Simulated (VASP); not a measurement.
# BP: single point with PBE

Crystal: BP.

```xyz
2
Lattice="-0.0352 2.2785 2.2785 2.2785 -0.0352 2.2785 2.2785 2.2785 -0.0352" Properties=species:S:1:pos:R:3 pbc="T T T"
B    -0.0024   -0.0024   -0.0024
P     1.1329    1.1329    1.1329
```

This cell differs from its parent crystal: epitaxial 111 strain +2.0%.

```json
{
  "Program": "VASP 6.6.1",
  "Task": "single point",
  "Functional": "PBE",
  "Potentials or basis": "VASP PAW PBE potentials, release 64 (B, P)",
  "Cutoff": "520 eV",
  "k mesh": "10 × 10 × 10",
  "Occupations": "fermi-dirac, width 0.02 eV",
  "Spin": "no spin polarisation"
}
```

```
Pressure               : -4.5 GPa
Largest force          : 0.017 eV/Å
Band gap on the k mesh : 1.17 eV (least direct gap 3.13 eV)
```

Forces on the atoms (eV/Å):
```
B   -0.010 -0.010 -0.010
P    0.010  0.010  0.010
```

Stress tensor (GPa, compression positive):
```
-4.51  2.72  2.72
 2.72 -4.51  2.72
 2.72  2.72 -4.51
```

Levels at points of the mesh, in eV from the valence-band top:
```csv
k point,band 1,band 2,band 3,band 4,band 5,band 6,band 7,band 8,band 9
"(0.00, 0.00, 0.00)",-15.25,-0.15,-0.15,0.00,3.13,3.13,3.47,6.78,11.19
"(0.50, 0.00, 0.00)",-12.12,-8.89,-1.78,-1.74,3.57,4.52,4.76,9.96,14.01
"(0.50, 0.50, 0.00)",-10.58,-8.50,-4.20,-3.96,1.23,1.66,11.61,11.74,14.73
"(0.50, 0.50, 0.50)",-11.87,-8.87,-1.97,-1.97,3.16,4.47,4.47,9.74,14.43
```

It took 23 s on 1 thread of Intel Xeon 8259CL, on a shared host, peak memory 0.15 GiB.

Caveat: the cell differs from its parent crystal (epitaxial 111 strain +2.0%); the cell stands under tension. A k mesh can miss the band edges.
